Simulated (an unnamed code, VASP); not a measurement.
O in VASP and in the unnamed code

File INCAR:

```
SYSTEM = O
ALGO = Normal
EDIFF = 1E-6
ENCUT = 600
GGA = PS
GGA_COMPAT = .False.
ISIF = 2
ISMEAR = 0
LASPH = .True.
LCHARG = .False.
LREAL = .False.
LWAVE = .False.
NBANDS = 13
NELM = 120
PREC = Accurate
SIGMA = 0.15
```

File KPOINTS:

```
k-points
0
Gamma
  20 20 20
  0 0 0
```

POSCAR

```
O
1.0
    0.0000000000      1.6090153032      4.3402002879
    1.6145318042      0.0000000000      4.3402002879
    1.6145318042      1.6090153032      0.0000000000
O
2
Direct
    0.0756312841      0.0756312841      0.9243687159
    0.9243687159      0.9243687159      0.0756312841
```

Input for the unnamed code:

```yaml
crystal:
  lattice:
    - [0.0, 1.6090153032, 4.3402002879]
    - [1.6145318042, 0.0, 4.3402002879]
    - [1.6145318042, 1.6090153032, 0.0]
  atoms:
    - { symbol: O, position: [0.0756312841, 0.0756312841, 0.9243687159] }
    - { symbol: O, position: [0.9243687159, 0.9243687159, 0.0756312841] }
basis:
  ecutwfc: 520.0
kpoints:
  mp_grid: { grid: [20, 20, 20] }
hamiltonian:
  xc: pbesol
scf:
  occupations: { method: gaussian, width: 0.15 }
output:
  forces: true
  stress: true
  eigenvalues: true
```

Alike in both runs: task single point; functional PBEsol; k mesh 20 × 20 × 20; occupations gaussian, width 0.15 eV; no spin polarisation.

|  | VASP | unnamed code |
| --- | --- | --- |
| version | VASP 6.6.1 | unnamed code |
| potentials or method | VASP PAW PBE potentials, release 64 (O) | scalar-relativistic, plane waves, PAW |
| plane-wave cutoff (eV) | 600 | 520 |
| valence electrons in the cell | 12 | 12 |

```tsv
	VASP	unnamed code	unnamed code less VASP
gap on the k mesh at the Fermi level (eV)	none	none	-
pressure (GPa)	-11.9	-13.5	-1.55
traceless stress, the component that is largest in VASP (GPa)	-34.85	-38.54	-3.693
rms of the force components (eV/Å)	2.866	3.229	+0.3631
```

VASP's potentials were made for PBE, not for PBEsol. Atom by atom the forces differ by 0.363 eV/Å (rms over components). A gap of «none» marks a metal or a gap that the smearing closes. The functional is the same, so the differences come from potentials, cutoffs and numerics.

Noted on VASP's run: spin is off for a triplet molecule.

Cost of the runs:

|  | VASP | unnamed code |
| --- | --- | --- |
| wall time | not given | 16 s |
| run on | 1 core | 1 thread |
| processor | Intel Xeon Platinum 8488C (Sapphire Rapids) | Arm Neoverse V2 |
| launch command | `mpirun -np 1 vasp_std > vasp.out` | `dft run input.yaml --threads 1 --pin off --max-ram 2048MiB --backend cpu --events-out ev --progress --plain --runs-dir out` |

Each run was timed once on a shared host, so it is rough. A run may also have computed things that aren't shown. The unnamed code was a development build. These times show the scale of the cost.
